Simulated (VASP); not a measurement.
# Al3Ga3As5P (P1) in VASP: single point with PBE

Aim: the single point of Al3Ga3As5P with PBE.

Program: VASP 6.6.1. These are calculated values, not measurements. Logs are shortened: lines on timing, memory, paths and dates and some standing lists are left out, and cuts for length are marked.

## Step 1: The cell of the first run

The typed cell holds 24 atoms: a = 8.009 Å, b = 8.010 Å, c = 9.886 Å, α = 90.45°, β = 89.55°, γ = 119.10°.

## Step 2: Single point, PBE

The input, INCAR:

```
SYSTEM = Al3Ga3As5P
  PREC = Accurate
  ENCUT = 520
  EDIFF = 1E-7
  ISMEAR = 0
  SIGMA = 0.1
  LREAL = Auto
  LASPH = .TRUE.
  NELM = 60
  ALGO = Normal
  ISIF = 2
  LWAVE = .FALSE.
  LCHARG = .FALSE.
  GGA = PE
  ISYM = 0
  NBANDS = 96
```

The input, KPOINTS:

```
Automatic mesh
0
Gamma
  2 2 2
  0.5 0.5 0.5
```

The input, POSCAR:

```
Al3Ga3As5P
1.0
   -5.7067140840     -5.6192762791      0.0332156403
   -0.0332815864      5.6193422252      5.7079451694
   -5.7251141093      5.6708919446     -5.7262133024
Al P Ga As
6 2 6 10
Direct
    0.8411970523      0.1698436819      0.6607905300
    0.3301012883      0.1712278287      0.6644612066
    0.5004209668      0.4982845511      1.0089453413
    0.8328050192      0.6663350857      0.6671377472
    0.3310714828      0.6587225500      0.6650237573
    0.1679080466      0.8321513697      0.3343715093
    0.1675148032      0.3348810933      0.5814540615
    0.4979910825      0.4998821582      0.2513405323
    0.4991669285      0.9994596654     -0.0039968800
    1.0001839311      1.0011343736      1.0006362044
    0.6634974404      0.3375298025      0.3312493974
    0.1726652194      0.3359091708      0.3370011507
    1.0018944931      0.5003331079     -0.0001045288
    0.6638017812      0.8271060645      0.3301768719
    0.3325748900      0.1702491709      0.9153498511
    0.8340365801      0.1680899244      0.9120956649
    0.6656030945      0.3340974017      0.5825121037
    1.0000579547      0.4998346211      0.2507253104
    0.3354919552      0.6633299396      0.9158630493
    0.8310624113      0.6665014594      0.9185359054
    0.6655778322      0.8328839449      0.5816318962
    0.1671310042      0.8337609484      0.5851409291
    0.4994545015      0.0014127836      0.2474403269
    0.0016171674      0.0003581012      0.2510512154
```

Potentials or basis: VASP PAW PBE potentials, release 64 (Al, P, Ga_d, As).

On the command line:

```
cat potpaw_PBE.64/Al/POTCAR potpaw_PBE.64/P/POTCAR potpaw_PBE.64/Ga_d/POTCAR potpaw_PBE.64/As/POTCAR > POTCAR
mpirun -np 1 vasp_std > vasp.out
```

OUTCAR:

```text
SYSTEM = Al3Ga3As5P
   PREC = Accurate
   ENCUT = 520
   EDIFF = 1E-7
   ISMEAR = 0
   LREAL = Auto
   LASPH = .TRUE.
   NELM = 60
   ISIF = 2
   GGA = PE
   ISYM = 0

 ion  position               nearest neighbor table
   1  0.841  0.170  0.661-   7 2.41  17 2.48  21 2.48  16 2.48
   2  0.330  0.171  0.664-   7 2.40  17 2.48  15 2.48  22 2.49
   3  0.500  0.498  0.009-   8 2.40  19 2.46  15 2.47  20 2.48
   4  0.833  0.666  0.667-  21 2.46  17 2.47  22 2.47  20 2.49
   5  0.331  0.659  0.665-   7 2.41  22 2.48  19 2.48  21 2.48
   6  0.168  0.832  0.334-  24 2.46  18 2.47  23 2.47  22 2.48
[... 16 lines left out ...]
  23  0.499  0.001  0.247-   6 2.47  14 2.48   9 2.49  11 2.49
  24  0.002  0.000  0.251-   6 2.46  10 2.48  14 2.49  12 2.49

IMPORTANT INFORMATION: All symmetrisations will be switched off!
NOSYMM: (Re-)initialisation of all symmetry stuff for point group C_1.

----------------------------------------------------------------------------------------

                                     Primitive cell

  volume of cell :     554.1130

  direct lattice vectors                    reciprocal lattice vectors
    -5.706714084 -5.619276279  0.033215640    -0.116486506 -0.059318609  0.057718618
    -0.033281586  5.619342225  5.707945169    -0.057729759  0.059316462  0.116462079
    -5.725114109  5.670891945 -5.726213302    -0.058221281  0.058783142 -0.058210140

  length of vectors
     8.008992122  8.009915902  9.885619141     0.142895915  0.142879612  0.101161236

  position of ions in fractional coordinates (direct lattice)
     0.841197052  0.169843682  0.660790530
     0.330101288  0.171227829  0.664461207
     0.500420967  0.498284551  0.008945341
     0.832805019  0.666335086  0.667137747
     0.331071483  0.658722550  0.665023757
     0.167908047  0.832151370  0.334371509
[... 16 lines left out ...]
     0.499454501  0.001412784  0.247440327
     0.001617167  0.000358101  0.251051215

  ion indices of the primitive-cell ions
   primitive index   ion index
                 1           1
                 2           2
                 3           3
                 4           4
                 5           5
                 6           6
[... 16 lines left out ...]
                23          23
                24          24

----------------------------------------------------------------------------------------

 KPOINTS: Automatic mesh

Automatic generation of k-mesh.
 Grid dimensions read from file:
 generate k-points for:    2    2    2

 Generating k-lattice:

  Cartesian coordinates                     Fractional coordinates (reciprocal lattice)
    -0.058243253 -0.029659304  0.028859309     0.500000000 -0.000000000 -0.000000000
    -0.028864879  0.029658231  0.058231039    -0.000000000  0.500000000  0.000000000
    -0.029110640  0.029391571 -0.029105070     0.000000000  0.000000000  0.500000000

  Length of vectors
     0.071447957  0.071439806  0.050580618

  Shift w.r.t. Gamma in fractional coordinates (k-lattice)
     0.500000000  0.500000000  0.500000000

 Subroutine IBZKPT returns following result:
 ===========================================

 Found      4 irreducible k-points:

 Following reciprocal coordinates:
            Coordinates               Weight
  0.250000  0.250000  0.250000      2.000000
 -0.250000  0.250000  0.250000      2.000000
  0.250000 -0.250000  0.250000      2.000000
 -0.250000 -0.250000  0.250000      2.000000
   k-points           NKPTS =      4   k-points in BZ     NKDIM =      4   number of bands    NBANDS=     96
   number of dos      NEDOS =    301   number of ions     NIONS =     24
   total plane-waves  NPLWV = 288000
   dimension x,y,z NGX =    60 NGY =   60 NGZ =   80
   dimension x,y,z NGXF=   120 NGYF=  120 NGZF=  160
   ions per type =               6   2   6  10
   NGX,Y,Z   is equivalent  to a cutoff of  12.45, 12.45, 13.45 a.u.
   NGXF,Y,Z  is equivalent  to a cutoff of  24.91, 24.91, 26.91 a.u.
 SYSTEM =  Al3Ga3As5P
   PREC   = accura    normal or accurate (medium, high low for compatibility)
   ISTART =      0    job   : 0-new  1-cont  2-samecut
   ICHARG =      2    charge: 1-file 2-atom 10-const
   ISPIN  =      1    spin polarized calculation?
   LNONCOLLINEAR =      F non collinear calculations
   LSORBIT =      F    spin-orbit coupling
   LASPH  =      T    aspherical Exc in radial PAW
   ENCUT  =  520.0 eV  38.22 Ry    6.18 a.u.  14.89 14.89 18.38*2*pi/ulx,y,z
   NELM   =     60;   NELMIN=  2; NELMDL= -5     # of ELM steps
   EDIFF  = 0.1E-06   stopping-criterion for ELM
   LREAL  =      T    real-space projection
   EDIFFG = 0.1E-05   stopping-criterion for IOM
   NSW    =      0    number of steps for IOM
   IBRION =     -1    ionic relax: 0-MD 1-quasi-New 2-CG
   NFREE  =      0    steps in history (QN), initial steepest desc. (CG)
   ISIF   =      2    stress and relaxation
   ISYM   =      0    0-nonsym 1-usesym 2-fastsym
   POTIM  = 0.5000    time-step for ionic-motion
   TEBEG  =    0.0;   TEEND  =   0.0 temperature during run
   PSTRESS=    0.0 pullay stress
   NELECT =     156.0000    total number of electrons
   NUPDOWN=      -1.0000    fix difference up-down
   EMIN   =  10.00;   EMAX   =-10.00  energy-range for DOS
   EFERMI =   0.00;   METHOD = LEGACY
   ISMEAR =     0;   SIGMA  =   0.10  broadening in eV -4-tet -1-fermi 0-gaus
   EFERMI_NEDOS =   21; number of points for ismear=-14 and -15
   IALGO  =     38    algorithm
   IMIX   =      4    mixing-type and parameters
     AMIX     =   0.40;   BMIX     =  1.00
     AMIX_MAG =   1.60;   BMIX_MAG =  1.00
  volume/ion in A,a.u.               =      23.09       155.81
  Fermi-wavevector in a.u.,A,eV,Ry     =   1.072960  2.027601 15.663617  1.151243
  Thomas-Fermi vector in A             =   2.208746
   LORBIT       =      0    0 simple, 1 ext, 2 COOP (PROOUT), +10 PAW based schemes
   GGA     = PE    functional components
   LHFCALC =     F    Hartree Fock is set to
   AEXX    =    0.0000 exact exchange contribution
   IVDW    =     0    specifies the selected vdW correction
   LEPSILON=     F    determine dielectric tensor
   LRPA    =     F    only Hartree local field effects (RPA)
 non-spin polarized calculation
 Gauss-broadening in eV      SIGMA  =   0.10
  energy-cutoff  :      520.00
  volume of cell :      554.11
 maximum number of plane-waves:     14935
   NGX = 29   NGY = 29   NGZ = 37

 number of electron     155.9999971 magnetization

 Free energy of the ion-electron system (eV)
  ---------------------------------------------------
  ext. energy  EPLUGINS =         0.00000000
  ---------------------------------------------------
  free energy    TOTEN  =      -107.95460380 eV

  energy without entropy =     -107.95460380  energy(sigma->0) =     -107.95460380

 E-fermi :   4.0056     XC(G=0):  -9.1962

 val. band max:        3.5030906273   @ k =   0.2500  -0.2500   0.2500
 cond. band min:       5.2135879711   @ k =  -0.2500   0.2500   0.2500
 fundamental gap:      1.7104973438
 Fermi energy:         4.0056092702

 k-point     1 :       0.2500    0.2500    0.2500
  band No.  band energies     occupation
      1     -10.9100      2.00000
      2     -10.9052      2.00000
      3     -10.8923      2.00000
      4     -10.8742      2.00000
      5     -10.8518      2.00000
      6     -10.8419      2.00000
[... 82 lines left out ...]
     89       7.1704      0.00000
     90       7.2791      0.00000

 k-point     2 :      -0.2500    0.2500    0.2500
  band No.  band energies     occupation
      1     -10.9118      2.00000
      2     -10.9075      2.00000
      3     -10.8937      2.00000
      4     -10.8749      2.00000
      5     -10.8475      2.00000
      6     -10.8425      2.00000
[... 82 lines left out ...]
     89       6.6636      0.00000
     90       6.7373      0.00000

 k-point     3 :       0.2500   -0.2500    0.2500
  band No.  band energies     occupation
      1     -10.9118      2.00000
      2     -10.9075      2.00000
      3     -10.8937      2.00000
      4     -10.8749      2.00000
      5     -10.8473      2.00000
      6     -10.8428      2.00000
[... 82 lines left out ...]
     89       6.6737      0.00000
     90       6.8228      0.00000

 k-point     4 :      -0.2500   -0.2500    0.2500
  band No.  band energies     occupation
      1     -10.9100      2.00000
      2     -10.9052      2.00000
      3     -10.8923      2.00000
      4     -10.8742      2.00000
      5     -10.8518      2.00000
      6     -10.8418      2.00000
[... 82 lines left out ...]
     89       7.1898      0.00000
     90       7.2956      0.00000
 [bands above 90 left out]

------------------------ aborting loop because EDIFF is reached ----------------------------------------

  FORCE on cell =-STRESS in cart. coord.  units (eV):
  Direction    XX          YY          ZZ          XY          YZ          ZX
  --------------------------------------------------------------------------------------
  -------------------------------------------------------------------------------------
  Total        0.5362802      0.4985810      0.4847681     -0.0343538     -0.0213080      0.0284983
  in kB        1.5506150      1.4416104      1.4016716     -0.0993314     -0.0616104      0.0824008
  external PRESSURE =       1.4646323 kB  Pullay stress =       0.0000000 kB

 VOLUME and BASIS-vectors are now :
 -----------------------------------------------------------------------------
  energy-cutoff  :      520.00
  volume of cell :      554.11
      direct lattice vectors                 reciprocal lattice vectors
    -5.706714084 -5.619276279  0.033215640    -0.116486506 -0.059318609  0.057718618
    -0.033281586  5.619342225  5.707945169    -0.057729759  0.059316462  0.116462079
    -5.725114109  5.670891945 -5.726213302    -0.058221281  0.058783142 -0.058210140

 POSITION                                       TOTAL-FORCE (eV/Angst)
 -----------------------------------------------------------------------------------
     -8.58922     -0.02524     -2.78643        -0.004484     -0.004400      0.023750
     -5.69361      2.87535     -2.81652         0.016753      0.014414      0.019922
     -2.92356      0.03876      2.80958        -0.006764      0.013848      0.004448
     -8.59420      2.84787      0.01089        -0.003055     -0.000193      0.004462
     -5.71859      5.61248     -0.03712         0.013889     -0.013228     -0.010655
     -2.90021      5.62881      2.84077         0.002745      0.007056      0.012110
[... 16 lines left out ...]
     -4.26692     -1.39543     -1.39224         0.004597     -0.012826     -0.020851
     -1.44654      1.41661     -1.43548         0.002060      0.026272      0.000976
 -----------------------------------------------------------------------------------
    total drift:                                0.005492      0.011129     -0.006858

  FREE ENERGIE OF THE ION-ELECTRON SYSTEM (eV)
  ---------------------------------------------------
  free  energy   TOTEN  =      -107.9546038021 eV

  energy  without entropy=     -107.9546038021  energy(sigma->0) =     -107.95460380
```

Run time: 7.4 min. Hardware: 1 thread of Oxide Virtual Turin-like, shared host; peak memory 0.63 GiB.

What came out:

```
Free energy            : -107.9546 eV
Pressure               : 0.1 GPa
Largest force          : 0.046 eV/Å
Band gap on the k mesh : 1.71 eV, indirect (least direct gap 1.93 eV)
```

Forces on the atoms (eV/Å):
```
Al  -0.004 -0.004  0.024
Al   0.017  0.014  0.020
Al  -0.007  0.014  0.004
Al  -0.003  0.000  0.004
Al   0.014 -0.013 -0.011
Al   0.003  0.007  0.012
P   -0.031 -0.014 -0.031
P   -0.003  0.012 -0.017
Ga   0.000 -0.003 -0.003
Ga  -0.003 -0.002 -0.002
Ga   0.019  0.018  0.004
Ga  -0.016 -0.018  0.003
Ga  -0.002 -0.006  0.000
Ga   0.004 -0.010  0.001
As  -0.012 -0.007  0.014
As  -0.008 -0.008 -0.002
As   0.006  0.002 -0.008
As  -0.016 -0.007  0.012
As   0.009  0.006  0.001
As   0.023 -0.002 -0.013
As   0.002  0.003 -0.003
As   0.001  0.004  0.010
As   0.005 -0.013 -0.021
As   0.002  0.026  0.001
```

A k mesh can miss the band edges.
